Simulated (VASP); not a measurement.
# YbHRu3 (Pm-3m) in VASP: single point with PBE

Aim: the single point of YbHRu3 with PBE.

Program: VASP 6.6.1. These are calculated values, not measurements. Logs are shortened: lines on timing, memory, paths and dates and some standing lists are left out, and cuts for length are marked.

## 1. The cell of the first run

It takes space group Pm-3m (No. 221, cubic). The conventional cell has a = 4.192 Å, b = 4.192 Å, c = 4.192 Å, α = 90.00°, β = 90.00°, γ = 90.00°. H (site symmetry m-3m) has 6 Ru at 2.10 Å within 2.8 Å. Yb (site symmetry m-3m) has 12 Ru at 2.96 Å and 8 H at 3.63 Å within 3.9 Å. Ru (site symmetry 4/mmm) has 2 H at 2.10 Å within 2.8 Å.

## 2. Single point, PBE

POSCAR

```
YbHRu3
1.0
    4.1915650000      0.0000000000      0.0000000000
    0.0000000000      4.1915650000      0.0000000000
    0.0000000000      0.0000000000      4.1915650000
H Yb Ru
1 1 3
Direct
    0.5000000000      0.5000000000      0.5000000000
    0.0000000000      0.0000000000      0.0000000000
    0.0000000000      0.5000000000      0.5000000000
    0.5000000000      0.0000000000      0.5000000000
    0.5000000000      0.5000000000      0.0000000000
```

INCAR.step1

```
PREC     = Accurate       # precision mode
ENCUT    = 520            # plane-wave cutoff, eV
EDIFF    = 1E-6           # SCF threshold, eV
ISMEAR   = -1             # smearing method
SIGMA    = 0.1            # smearing width, eV
LREAL    = F              # projectors in reciprocal space
LASPH    = T              # aspherical terms in the spheres
NELM     = 200            # most SCF steps
ALGO     = Normal         # electronic algorithm
ISIF     = 2              # what is computed and relaxed
LWAVE    = F              # write WAVECAR
LCHARG   = T              # write CHGCAR
LMAXMIX  = 6              # l up to which the mixer works
GGA      = PE             # functional
NBANDS   = 42             # bands
GGA_COMPAT= F            
NEDOS    = 2001           # points of the DOS
LORBIT   = 11             # projections on sites
```

KPOINTS.step1

```
Automatic mesh
0
Gamma
  6 6 6
```

INCAR.step2

```
PREC     = Accurate       # precision mode
ENCUT    = 520            # plane-wave cutoff, eV
EDIFF    = 1E-6           # SCF threshold, eV
ISMEAR   = -5             # smearing method
SIGMA    = 0.1            # smearing width, eV
LREAL    = F              # projectors in reciprocal space
LASPH    = T              # aspherical terms in the spheres
NELM     = 200            # most SCF steps
ALGO     = Normal         # electronic algorithm
ISIF     = 2              # what is computed and relaxed
LWAVE    = F              # write WAVECAR
LCHARG   = F              # write CHGCAR
LMAXMIX  = 6              # l up to which the mixer works
GGA      = PE             # functional
LORBIT   = 11             # projections on sites
NEDOS    = 1001           # points of the DOS
ICHARG   = 11             # starting density
GGA_COMPAT= F
```

KPOINTS.step2

```
Automatic mesh
0
Gamma
  9 9 9
```

Potentials or basis: VASP PAW PBE potentials, release 64 (H, Yb, Ru_pv).

Run with:

```console
$ cat potpaw_PBE.64/H/POTCAR potpaw_PBE.64/Yb/POTCAR potpaw_PBE.64/Ru_pv/POTCAR > POTCAR
$ cp INCAR.step1 INCAR
$ cp KPOINTS.step1 KPOINTS
$ mpirun -np 1 vasp_std > vasp.out
$ cp INCAR.step2 INCAR
$ cp KPOINTS.step2 KPOINTS
$ mpirun -np 1 vasp_std > vasp.out
```

OUTCAR:

```text
PREC = Accurate
   ENCUT = 520
   EDIFF = 1E-6
   ISMEAR = -5
   LREAL = F
   LASPH = T
   NELM = 200
   ISIF = 2
   GGA = PE
   LORBIT = 11
   ICHARG = 11

 ion  position               nearest neighbor table
   1  0.500  0.500  0.500-   3 2.10   4 2.10   5 2.10   5 2.10   4 2.10   3 2.10
   2  0.000  0.000  0.000-   3 2.96   4 2.96   5 2.96   3 2.96   4 2.96   3 2.96   5 2.96   3 2.96
                             4 2.96   5 2.96   4 2.96   5 2.96
   3  0.000  0.500  0.500-   1 2.10   1 2.10   4 2.96   5 2.96   2 2.96   5 2.96   2 2.96   4 2.96
                             2 2.96   2 2.96   4 2.96   5 2.96   5 2.96   4 2.96
   4  0.500  0.000  0.500-   1 2.10   1 2.10   3 2.96   5 2.96   2 2.96   5 2.96   2 2.96   3 2.96
                             5 2.96   5 2.96   2 2.96   3 2.96   2 2.96   3 2.96
   5  0.500  0.500  0.000-   1 2.10   1 2.10   3 2.96   4 2.96   2 2.96   3 2.96   4 2.96   2 2.96
                             4 2.96   4 2.96   2 2.96   3 2.96   3 2.96   2 2.96

  LATTYP: Found a simple cubic cell.
 ALAT       =     4.1915650000

  Lattice vectors:

 A1 = (   4.1915650000,   0.0000000000,   0.0000000000)
 A2 = (   0.0000000000,   4.1915650000,   0.0000000000)
 A3 = (   0.0000000000,   0.0000000000,   4.1915650000)

Analysis of symmetry for initial positions (statically):
=====================================================================
 Subroutine PRICEL returns:
 Original cell was already a primitive cell.

 Routine SETGRP: Setting up the symmetry group for a
 simple cubic supercell.

 Subroutine GETGRP returns: Found 48 space group operations
 (whereof 48 operations were pure point group operations)
 out of a pool of 48 trial point group operations.

The static configuration has the point symmetry O_h .

Analysis of symmetry for dynamics (positions and initial velocities):
=====================================================================
 Subroutine PRICEL returns:
 Original cell was already a primitive cell.

 Routine SETGRP: Setting up the symmetry group for a
 simple cubic supercell.

 Subroutine GETGRP returns: Found 48 space group operations
 (whereof 48 operations were pure point group operations)
 out of a pool of 48 trial point group operations.

The dynamic configuration has the point symmetry O_h .

 Subroutine INISYM returns: Found 48 space group operations
 (whereof 48 operations are pure point group operations),
 and found     1 'primitive' translations

----------------------------------------------------------------------------------------

                                     Primitive cell

  volume of cell :      73.6425

  direct lattice vectors                    reciprocal lattice vectors
     4.191565000  0.000000000  0.000000000     0.238574375  0.000000000  0.000000000
     0.000000000  4.191565000  0.000000000     0.000000000  0.238574375  0.000000000
     0.000000000  0.000000000  4.191565000     0.000000000  0.000000000  0.238574375

  length of vectors
     4.191565000  4.191565000  4.191565000     0.238574375  0.238574375  0.238574375

  position of ions in fractional coordinates (direct lattice)
     0.500000000  0.500000000  0.500000000
     0.000000000  0.000000000  0.000000000
     0.000000000  0.500000000  0.500000000
     0.500000000  0.000000000  0.500000000
     0.500000000  0.500000000  0.000000000

  ion indices of the primitive-cell ions
   primitive index   ion index
                 1           1
                 2           2
                 3           3
                 4           4
                 5           5

----------------------------------------------------------------------------------------

 KPOINTS: Automatic mesh

Automatic generation of k-mesh.
 Grid dimensions read from file:
 generate k-points for:    9    9    9

 Generating k-lattice:

  Cartesian coordinates                     Fractional coordinates (reciprocal lattice)
     0.026508264  0.000000000  0.000000000     0.111111111  0.000000000  0.000000000
     0.000000000  0.026508264  0.000000000     0.000000000  0.111111111  0.000000000
     0.000000000  0.000000000  0.026508264     0.000000000  0.000000000  0.111111111

  Length of vectors
     0.026508264  0.026508264  0.026508264

  Shift w.r.t. Gamma in fractional coordinates (k-lattice)
     0.000000000  0.000000000  0.000000000

 TETIRR: Found    353 inequivalent tetrahedra from     4374

 Subroutine IBZKPT returns following result:
 ===========================================

 Found     35 irreducible k-points:

 Following reciprocal coordinates:
            Coordinates               Weight
  0.000000  0.000000  0.000000      1.000000
  0.111111  0.000000  0.000000      6.000000
  0.222222  0.000000  0.000000      6.000000
  0.333333  0.000000  0.000000      6.000000
  0.444444  0.000000  0.000000      6.000000
  0.111111  0.111111  0.000000     12.000000
[... 16 lines left out ...]
  0.333333  0.333333  0.111111     24.000000
  0.444444  0.333333  0.111111     48.000000
 [... further k-points ...]
   k-points           NKPTS =     35   k-points in BZ     NKDIM =     35   number of bands    NBANDS=     40
   number of dos      NEDOS =   1001   number of ions     NIONS =      5
   total plane-waves  NPLWV =  32768
   dimension x,y,z NGX =    32 NGY =   32 NGZ =   32
   dimension x,y,z NGXF=    64 NGYF=   64 NGZF=   64
   ions per type =               1   1   3
   NGX,Y,Z   is equivalent  to a cutoff of  12.69, 12.69, 12.69 a.u.
   NGXF,Y,Z  is equivalent  to a cutoff of  25.38, 25.38, 25.38 a.u.
 SYSTEM =  unknown system
   PREC   = accura    normal or accurate (medium, high low for compatibility)
   ISTART =      0    job   : 0-new  1-cont  2-samecut
   ICHARG =     11    charge: 1-file 2-atom 10-const
   ISPIN  =      1    spin polarized calculation?
   LNONCOLLINEAR =      F non collinear calculations
   LSORBIT =      F    spin-orbit coupling
   LASPH  =      T    aspherical Exc in radial PAW
   ENCUT  =  520.0 eV  38.22 Ry    6.18 a.u.   7.79  7.79  7.79*2*pi/ulx,y,z
   NELM   =    200;   NELMIN=  2; NELMDL=  0     # of ELM steps
   EDIFF  = 0.1E-05   stopping-criterion for ELM
   LREAL  =      F    real-space projection
   EDIFFG = 0.1E-04   stopping-criterion for IOM
   NSW    =      0    number of steps for IOM
   IBRION =     -1    ionic relax: 0-MD 1-quasi-New 2-CG
   NFREE  =      0    steps in history (QN), initial steepest desc. (CG)
   ISIF   =      2    stress and relaxation
   ISYM   =      2    0-nonsym 1-usesym 2-fastsym
   POTIM  = 0.5000    time-step for ionic-motion
   TEBEG  =    0.0;   TEEND  =   0.0 temperature during run
   PSTRESS=    0.0 pullay stress
   NELECT =      67.0000    total number of electrons
   NUPDOWN=      -1.0000    fix difference up-down
   EMIN   =  10.00;   EMAX   =-10.00  energy-range for DOS
   EFERMI =   0.00;   METHOD = LEGACY
   ISMEAR =    -5;   SIGMA  =   0.10  broadening in eV -4-tet -1-fermi 0-gaus
   EFERMI_NEDOS =   21; number of points for ismear=-14 and -15
   IALGO  =     38    algorithm
   IMIX   =      4    mixing-type and parameters
     AMIX     =   0.40;   BMIX     =  1.00
     AMIX_MAG =   1.60;   BMIX_MAG =  1.00
  volume/ion in A,a.u.               =      14.73        99.39
  Fermi-wavevector in a.u.,A,eV,Ry     =   1.586318  2.997706 34.237762  2.516404
  Thomas-Fermi vector in A             =   2.685647
   LORBIT       =     11    0 simple, 1 ext, 2 COOP (PROOUT), +10 PAW based schemes
   GGA     = PE    functional components
   LHFCALC =     F    Hartree Fock is set to
   AEXX    =    0.0000 exact exchange contribution
   IVDW    =     0    specifies the selected vdW correction
   LEPSILON=     F    determine dielectric tensor
   LRPA    =     F    only Hartree local field effects (RPA)
 non-spin polarized calculation
 Fermi weights with tetrahedron method with Bloechl corrections
  energy-cutoff  :      520.00
  volume of cell :       73.64
 maximum number of plane-waves:      2003
 NGX is ok and might be reduce to    32

 number of electron      66.9999954 magnetization

 Free energy of the ion-electron system (eV)
  ---------------------------------------------------
  ext. energy  EPLUGINS =         0.00000000
  ---------------------------------------------------
  free energy    TOTEN  =       -33.37403394 eV

  energy without entropy =      -33.37403394  energy(sigma->0) =      -33.37403394

 E-fermi :   7.2173     XC(G=0): -12.5788

 val. band max:        7.2025542023   @ k =   0.3333   0.3333   0.0000
 cond. band min:       7.2131589437   @ k =   0.3333   0.3333   0.0000
 fundamental gap:      0.0106047414
 Fermi energy:         7.2172718266

 k-point     1 :       0.0000    0.0000    0.0000
  band No.  band energies     occupation
      1     -43.7982      2.00000
      2     -35.0732      2.00000
      3     -35.0732      2.00000
      4     -35.0732      2.00000
      5     -34.8253      2.00000
      6     -34.8253      2.00000
[... 32 lines left out ...]
     39      10.5030      0.00000
     40      12.5014      0.00000

 k-point     2 :       0.1111    0.0000    0.0000
  band No.  band energies     occupation
      1     -43.7982      2.00000
      2     -35.0693      2.00000
      3     -35.0693      2.00000
      4     -35.0666      2.00000
      5     -34.8267      2.00000
      6     -34.8267      2.00000
[... 935 lines left out ...]
     39      10.9156      0.00000
     40      11.5177      0.00000

 k-point    24 :       0.4444    0.3333    0.1111
  band No.  band energies     occupation
      1     -43.7978      2.00000
      2     -35.1208      2.00000
      3     -34.9826      2.00000
      4     -34.9421      2.00000
      5     -34.9155      2.00000
      6     -34.8834      2.00000
[... 32 lines left out ...]
     39      10.6794      0.00000
     40      11.4896      0.00000

 [... further k-points ...]

------------------------ aborting loop because EDIFF is reached ----------------------------------------

  FORCE on cell =-STRESS in cart. coord.  units (eV):
  Direction    XX          YY          ZZ          XY          YZ          ZX
  --------------------------------------------------------------------------------------
  -------------------------------------------------------------------------------------
  Total      -23.6025892    -23.6025892    -23.6025892      0.0000000      0.0000000      0.0000000
  in kB     -513.5013794   -513.5013794   -513.5013794      0.0000000      0.0000000      0.0000000
  external PRESSURE =    -513.5013794 kB  Pullay stress =       0.0000000 kB

 VOLUME and BASIS-vectors are now :
 -----------------------------------------------------------------------------
  energy-cutoff  :      520.00
  volume of cell :       73.64
      direct lattice vectors                 reciprocal lattice vectors
     4.191565000  0.000000000  0.000000000     0.238574375  0.000000000  0.000000000
     0.000000000  4.191565000  0.000000000     0.000000000  0.238574375  0.000000000
     0.000000000  0.000000000  4.191565000     0.000000000  0.000000000  0.238574375

 POSITION                                       TOTAL-FORCE (eV/Angst)
 -----------------------------------------------------------------------------------
      2.09578      2.09578      2.09578         0.000000      0.000000      0.000000
      0.00000      0.00000      0.00000         0.000000      0.000000      0.000000
      0.00000      2.09578      2.09578         0.000000      0.000000      0.000000
      2.09578      0.00000      2.09578         0.000000      0.000000      0.000000
      2.09578      2.09578      0.00000         0.000000      0.000000      0.000000
 -----------------------------------------------------------------------------------
    total drift:                                0.000000     -0.000000     -0.000000

  FREE ENERGIE OF THE ION-ELECTRON SYSTEM (eV)
  ---------------------------------------------------
  free  energy   TOTEN  =       -33.3740339403 eV

  energy  without entropy=      -33.3740339403  energy(sigma->0) =      -33.37403394

 total charge

# of ion       s       p       d       f       tot
--------------------------------------------------
    1        0.456   0.030   0.000   0.000   0.486
    2        2.202   6.104   0.597  13.436  22.339
    3        0.325   6.153   5.966   0.000  12.443
    4        0.325   6.153   5.966   0.000  12.443
    5        0.325   6.153   5.966   0.000  12.443
--------------------------------------------------
tot          3.631  24.594  18.493  13.436  60.155
```

Run time: 4.6 min. Hardware: 1 thread of Intel Xeon (Emerald Rapids), shared host; peak memory 0.24 GiB.

Results:

- Valence electrons inside the program's atomic spheres: H 0.49; Yb 22.34; Ru 12.44

Caveat: spin-orbit coupling is left out, which moves the levels of the heavy elements. Spin polarisation is off, so any magnetic state and its effect on volume and gap are missing.
